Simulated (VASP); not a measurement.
# Os3Pd (Pm-3m) in VASP: notebook, part 2 of 2

VASP 6.6.1.

## 4. Single point, PBE

This run uses another cell than the first one, of 14.43 Å³/atom.

Contents of INCAR:

```
ALGO     = Normal         # electronic algorithm
EDIFF    = 1E-6           # SCF threshold, eV
ENCUT    = 600            # plane-wave cutoff, eV
GGA      = PE             # functional
GGA_COMPAT= F            
ISIF     = 2              # what is computed and relaxed
ISMEAR   = 0              # smearing method
LASPH    = T              # aspherical terms in the spheres
LCHARG   = F              # write CHGCAR
LREAL    = F              # projectors in reciprocal space
LWAVE    = F              # write WAVECAR
NBANDS   = 25             # bands
NELM     = 120            # most SCF steps
PREC     = Accurate       # precision mode
SIGMA    = 0.1            # smearing width, eV
```

Contents of KPOINTS:

```
k-points
0
Gamma
  4 4 4
```

Contents of POSCAR:

```
Os3Pd
1.0
    3.8644853178      0.0000000000      0.0000000000
    0.0000000000      3.8644853178      0.0000000000
    0.0000000000      0.0000000000      3.8644853178
Pd Os
1 3
Direct
    0.0000000000      0.0000000000      0.0000000000
    0.0000000000      0.5000000000      0.5000000000
    0.5000000000      0.0000000000      0.5000000000
    0.5000000000      0.5000000000      0.0000000000
```

Potentials or basis: VASP PAW PBE potentials, release 64 (Pd, Os).

Command:

```sh
> cat potpaw_PBE.64/Pd/POTCAR potpaw_PBE.64/Os/POTCAR > POTCAR
> mpirun -np 1 vasp_std > vasp.out
```

OUTCAR:

```text
EDIFF = 1E-6
   ENCUT = 600
   GGA = PE
   ISIF = 2
   ISMEAR = 0
   LASPH = T
   LREAL = F
   NELM = 120
   PREC = Accurate

 ion  position               nearest neighbor table
   1  0.000  0.000  0.000-   2 2.73   3 2.73   4 2.73   2 2.73   3 2.73   2 2.73   4 2.73   2 2.73
                             3 2.73   4 2.73   3 2.73   4 2.73
   2  0.000  0.500  0.500-   1 2.73   3 2.73   4 2.73   1 2.73   4 2.73   1 2.73   3 2.73   1 2.73
                             3 2.73   4 2.73   4 2.73   3 2.73
   3  0.500  0.000  0.500-   1 2.73   2 2.73   4 2.73   1 2.73   4 2.73   2 2.73   4 2.73   4 2.73
                             1 2.73   2 2.73   1 2.73   2 2.73
   4  0.500  0.500  0.000-   1 2.73   2 2.73   3 2.73   2 2.73   3 2.73   1 2.73   3 2.73   3 2.73
                             1 2.73   2 2.73   2 2.73   1 2.73

  LATTYP: Found a simple cubic cell.
 ALAT       =     3.8644853178

  Lattice vectors:

 A1 = (   3.8644853178,   0.0000000000,   0.0000000000)
 A2 = (   0.0000000000,   3.8644853178,   0.0000000000)
 A3 = (   0.0000000000,   0.0000000000,   3.8644853178)

Analysis of symmetry for initial positions (statically):
[... 160 lines left out ...]

  energy without entropy =      -37.57238209  energy(sigma->0) =      -37.58452529

 E-fermi :   9.8093     XC(G=0): -13.7655

 val. band max:        9.7606522192   @ k =   0.2500   0.0000   0.0000
 cond. band min:       9.8320130052   @ k =   0.5000   0.2500   0.0000
 fundamental gap:      0.0713607860
 Fermi energy:         9.8093482320

 k-point     1 :       0.0000    0.0000    0.0000
  band No.  band energies     occupation
      1      -0.5831      2.00000
      2       2.2926      2.00000
      3       2.2926      2.00000
      4       2.4069      2.00000
      5       2.8582      2.00000
      6       2.8582      2.00000
[... 269 lines left out ...]
     24      11.8645      0.00000
     25      17.3475      0.00000

------------------------ aborting loop because EDIFF is reached ----------------------------------------

  FORCE on cell =-STRESS in cart. coord.  units (eV):
  Direction    XX          YY          ZZ          XY          YZ          ZX
  --------------------------------------------------------------------------------------
  -------------------------------------------------------------------------------------
  Total       -0.1368340     -0.1368340     -0.1368340      0.0000000      0.0000000      0.0000000
  in kB       -3.7986523     -3.7986523     -3.7986523      0.0000000      0.0000000      0.0000000
  external PRESSURE =      -3.7986523 kB  Pullay stress =       0.0000000 kB

 VOLUME and BASIS-vectors are now :
 -----------------------------------------------------------------------------
  energy-cutoff  :      600.00
  volume of cell :       57.71
      direct lattice vectors                 reciprocal lattice vectors
     3.864485318  0.000000000  0.000000000     0.258766671  0.000000000  0.000000000
     0.000000000  3.864485318  0.000000000     0.000000000  0.258766671  0.000000000
     0.000000000  0.000000000  3.864485318     0.000000000  0.000000000  0.258766671

 POSITION                                       TOTAL-FORCE (eV/Angst)
 -----------------------------------------------------------------------------------
      0.00000      0.00000      0.00000         0.000000      0.000000      0.000000
      0.00000      1.93224      1.93224         0.000000      0.000000      0.000000
      1.93224      0.00000      1.93224         0.000000      0.000000      0.000000
      1.93224      1.93224      0.00000         0.000000      0.000000      0.000000
 -----------------------------------------------------------------------------------
    total drift:                                0.000000     -0.000000     -0.000000

  FREE ENERGIE OF THE ION-ELECTRON SYSTEM (eV)
  ---------------------------------------------------
  free  energy   TOTEN  =       -37.5966684979 eV

  energy  without entropy=      -37.5723820867  energy(sigma->0) =      -37.58452529
```

OSZICAR:

```text
N       E                     dE             d eps       ncg     rms          rms(c)
DAV:   1     0.275020875703E+03    0.27502E+03   -0.17535E+04   500   0.148E+03
DAV:   2    -0.225776032597E+02   -0.29760E+03   -0.28003E+03   501   0.438E+02
DAV:   3    -0.396881107359E+02   -0.17111E+02   -0.15807E+02   632   0.867E+01
DAV:   4    -0.401852030279E+02   -0.49709E+00   -0.49354E+00   535   0.167E+01
DAV:   5    -0.401949727179E+02   -0.97697E-02   -0.97605E-02   616   0.200E+00    0.272E+01
DAV:   6    -0.381675240076E+02    0.20274E+01   -0.34701E+00   529   0.164E+01    0.131E+01
DAV:   7    -0.380029807137E+02    0.16454E+00   -0.24441E+00   666   0.190E+01    0.469E+00
DAV:   8    -0.376068064957E+02    0.39617E+00   -0.10825E+00   597   0.127E+01    0.137E+00
DAV:   9    -0.375982799558E+02    0.85265E-02   -0.48661E-02   527   0.197E+00    0.320E-01
DAV:  10    -0.375967366891E+02    0.15433E-02   -0.27377E-03   571   0.466E-01    0.101E-01
DAV:  11    -0.375966599323E+02    0.76757E-04   -0.15350E-04   575   0.157E-01    0.294E-02
DAV:  12    -0.375966698365E+02   -0.99041E-05   -0.28078E-05   523   0.412E-02    0.878E-03
DAV:  13    -0.375966681517E+02    0.16848E-05   -0.10485E-06   315   0.814E-03    0.287E-03
DAV:  14    -0.375966684979E+02   -0.34624E-06   -0.21363E-07   291   0.377E-03
   1 F= -.37596668E+02 E0= -.37584525E+02  d E =-.242864E-01
```

stdout:

```text
POSCAR found type information on POSCAR PdOs
 POSCAR found :  2 types and       4 ions
 scaLAPACK will be used
 LDA part: xc-table for (Slater+PW92), standard interpolation
 POSCAR, INCAR and KPOINTS ok, starting setup
 FFT: planning ... GRIDC
 FFT: planning ... GRID_SOFT
 FFT: planning ... GRID
 WAVECAR not read
 entering main loop
```

Wall time 16 s (1 thread of Intel Xeon (Emerald Rapids), shared host); peak memory 0.18 GiB.

What came out:

| Quantity | Value |
| --- | --- |
| Free energy | -37.5967 eV |
| Pressure | -0.4 GPa |
| Band gap on the k mesh | zero (bands 17 and 18 overlap by 2.63 eV) |

Levels at points of the mesh, in eV from the Fermi level:
```tsv
k point	band 13	band 14	band 15	band 16	band 17	band 18	band 19	band 20
(0.00, 0.00, 0.00)	0.65	0.65	0.65	1.01	1.01	1.91	1.91	1.91
(0.50, 0.00, 0.00)	-2.10	-2.10	-1.58	-1.01	-0.99	-0.99	-0.94	0.53
(0.50, 0.50, 0.00)	-3.82	-1.71	-1.71	-1.62	-1.62	-1.62	-0.44	-0.34
(0.50, 0.50, 0.50)	-0.57	-0.57	-0.57	-0.44	0.35	0.35	0.35	0.74
```

Caveat: the k points lie up to 0.41 Å⁻¹ apart, too coarse for converged energies and pressures of a metal; spin-orbit coupling is left out, which moves the levels of the heavy elements.

## 5. The runs side by side

```tsv
task	cell	k mesh	gap on the mesh (eV)	pressure (GPa)
relaxation of cell and atoms	relaxed from a = 3.755 Å, 4 atoms	4 × 4 × 4	none	0.0
single point	a = 3.755 Å, 4 atoms	6 × 6 × 6	none	36.3
single point	a = 3.864 Å, 4 atoms	4 × 4 × 4	none	-0.4
```

Alike in all rows: level PBE; potentials or basis VASP PAW PBE potentials, release 64 (Pd, Os); no spin polarisation; cutoff (eV) 600; smearing gaussian 0.1 eV.

Caveats: some runs use coarse meshes; spin-orbit coupling is left out, which moves the levels of the heavy elements; the cell stands under pressure (at least some runs).

Absolute energies hang on the potentials; compare differences alone.

The gap in the log of VASP goes by the Fermi energy; the results here count the filled bands.